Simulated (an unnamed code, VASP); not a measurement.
VO2 in VASP and in the unnamed code

The input POSCAR:

```
VO2
1.0
    4.5546007500      0.0000000000      0.0000000000
    0.0000000000      4.5546007500      0.0000000000
    0.0000000000      0.0000000000      2.8528004700
V O
2 4
Direct
    0.0000000000      0.0000000000      0.0000000000
    0.5000000000      0.5000000000      0.5000000000
    0.3001000000      0.3001000000      0.0000000000
    0.1999000000      0.8001000000      0.5000000000
    0.6999000000      0.6999000000      0.0000000000
    0.8001000000      0.1999000000      0.5000000000
```

The input INCAR.step1:

```
SYSTEM = VO2
PREC = Accurate
ENCUT = 660
ISMEAR = 0
SIGMA = 0.05
LREAL = .False.
LASPH = .True.
NELM = 200
ISPIN = 2
MAGMOM = 1 -1 0 0 0 0
LMAXMIX = 4
NBANDS = 38
GGA = PE
ALGO = Normal
EDIFF = 1E-5
LWAVE = .True.
LCHARG = .False.
GGA_COMPAT = .False.
```

Contents of INCAR.step2:

```
SYSTEM = VO2
PREC = Accurate
ENCUT = 660
EDIFF = 1E-6
ISMEAR = 0
SIGMA = 0.05
LREAL = .False.
LASPH = .True.
NELM = 200
ALGO = Normal
ISIF = 2
LWAVE = .False.
LCHARG = .True.
ISPIN = 2
MAGMOM = 1 -1 0 0 0 0
LORBIT = 11
LMAXMIX = 4
METAGGA = R2SCAN
LMIXTAU = .True.
LELF = .True.
LVHAR = .True.
NBANDS = 38
ISTART = 1
GGA_COMPAT = .False.
```

KPOINTS

```
Automatic mesh
0
Gamma
  4 4 7
  0 0 0
```

Input for the unnamed code:

```yaml
crystal:
  lattice:
    - [4.55460075, 0.0, 0.0]
    - [0.0, 4.55460075, 0.0]
    - [0.0, 0.0, 2.85280047]
  atoms:
    - { symbol: V, position: [0.0, 0.0, 0.0], spin: 1.0 }
    - { symbol: V, position: [0.5, 0.5, 0.5], spin: -1.0 }
    - { symbol: O, position: [0.3001, 0.3001, 0.0] }
    - { symbol: O, position: [0.1999, 0.8001, 0.5] }
    - { symbol: O, position: [0.6999, 0.6999, 0.0] }
    - { symbol: O, position: [0.8001, 0.1999, 0.5] }
basis:
  ecutwfc: 500
  ecutrho_ratio: 4
kpoints:
  mp_grid: { grid: [4, 4, 7] }
hamiltonian:
  xc: r2scan
scf:
  occupations: { method: gaussian, width: 0.05 }
  lower_state_search: "off"
  max_iter: 150
output:
  forces: true
  stress: true
  eigenvalues: true
  populations: true
  hubbard: { sites: [{ site: 0, l: d }, { site: 1, l: d }] }
magnetization:
  spin_polarized: true
```

Alike in both runs: task single point; functional r2SCAN; k mesh 4 × 4 × 7; occupations gaussian, width 0.05 eV; collinear spin.

```csv
,VASP,unnamed code
version,VASP 6.6.1,unnamed code
potentials or method,"VASP PAW PBE potentials, release 64 (V_sv, O)","scalar-relativistic, plane waves, PAW"
plane-wave cutoff (eV),660,500
valence electrons in the cell,50,50
```

VASP gave:

* gap on the k mesh at the Fermi level (eV): none
* pressure (GPa): -3.7
* traceless stress, the component that is largest in VASP (GPa): -2.25
* rms of the force components (eV/Å): 0.027
* net moment per atom (μB): 0.00
* size of the moment on the site where the two differ most (μB): 0.75

Q: Estimate the unnamed code's values.

A: gap on the k mesh at the Fermi level (eV): none; pressure (GPa): -4.2; traceless stress, the component that is largest in VASP (GPa): -2.48; rms of the force components (eV/Å): 0.037; net moment per atom (μB): 0.00; size of the moment on the site where the two differ most (μB): 0.62.

VASP's potentials were made for PBE, not for r2SCAN. Site moments also hang on the region over which each program counts them. Atom by atom the forces differ by 0.010 eV/Å (rms over components). A gap of «none» marks a metal or a gap that the smearing closes. The functional is the same, so the differences come from potentials, cutoffs and numerics. The unnamed code's warnings: stability check not made.

How long it took:

|  | VASP | unnamed code |
| --- | --- | --- |
| wall time | not given | 8.5 s |
| run on | 1 core | 8 threads |
| processor | AMD EPYC 7R43 (Zen 3) | Arm Neoverse V2 |
| launch command | `mpirun -np 1 vasp_std > vasp.out` | `dft run input.yaml --threads 8 --pin off --max-ram 12288MiB --backend cpu --events-out ev --progress --plain --runs-dir out` |

Each run was timed once on a shared host, so it is rough. A time includes anything else that the run computed. The unnamed code was a development build.
